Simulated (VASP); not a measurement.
Set up this calculation in VASP 6.6.1, as the native input.

| Item | Value |
| --- | --- |
| Task | single point |
| Functional | LDA |
| Potentials or basis | VASP PAW LDA potentials, release 64 (Mn_pv, O) |
| Cutoff | 520 eV |
| k mesh | 11 × 11 × 6 |
| Occupations | fermi-dirac, width 0.03 eV |
| Spin | collinear spin, ferromagnetic start |
| Starting moments | [4.0, 0.0, 0.0] μB |
| Dipole correction | no |
| Further INCAR settings | ALGO = Normal; EDIFF = 1e-06; NBANDS = 24 |

The structure of MnO2 lies in POSCAR:

```
MnO2
1.0
    2.9665530707      0.0000000000      0.0000000000
   -1.4832765353      2.5691103209      0.0000000000
    0.0000000000      0.0000000000      4.7785215322
Mn O
1 2
Direct
    0.0000000000      0.0000000000      0.5000000000
    0.6666666667      0.3333333333      0.2937074300
    0.3333333333      0.6666666667      0.7062925700
```

These files were run (other wordings do the same):

INCAR

```
SYSTEM = MnO2
PREC = Accurate
ENCUT = 520
EDIFF = 1E-6
ISMEAR = -1
SIGMA = 0.03
LREAL = .False.
LASPH = .True.
NELM = 150
ALGO = Normal
ISIF = 2
LWAVE = .False.
LCHARG = .True.
ISPIN = 2
MAGMOM = 4 0 0
LORBIT = 11
LMAXMIX = 4
GGA = CA
LELF = .True.
LVHAR = .True.
NBANDS = 24
```

KPOINTS

```
Automatic mesh
0
Gamma
  11 11 6
  0 0 0
```

Potentials or basis: VASP PAW LDA potentials, release 64 (Mn_pv, O).

The run is started by

```console
$ cat potpaw_LDA.64/Mn_pv/POTCAR potpaw_LDA.64/O/POTCAR > POTCAR
$ mpirun -np 1 vasp_std > vasp.out
```

It gave:

```json
{"Pressure": "-24.2 GPa", "Largest force": "1.790 eV/Å", "Band gap on the k mesh": "0.70 eV (least direct gap 0.77 eV)", "Net moment": "3.00 μB per cell", "Site moments": "Mn +2.89; O +0.01 μB", "Valence electrons inside the program's atomic spheres": "Mn 11.54; O 4.90"}
```

Caveat: the stress differs along the axes, from -28 to -17 GPa; a cell with one magnetic atom can't hold antiferromagnetic order, which such compounds often take; forces of over 1 eV/Å act on the atoms, so gaps and moduli don't describe the material at rest.

It took 74 s on 1 thread of AMD EPYC 9R45 96-Core Processor (Zen 5) (shared host), peak memory 0.19 GiB.
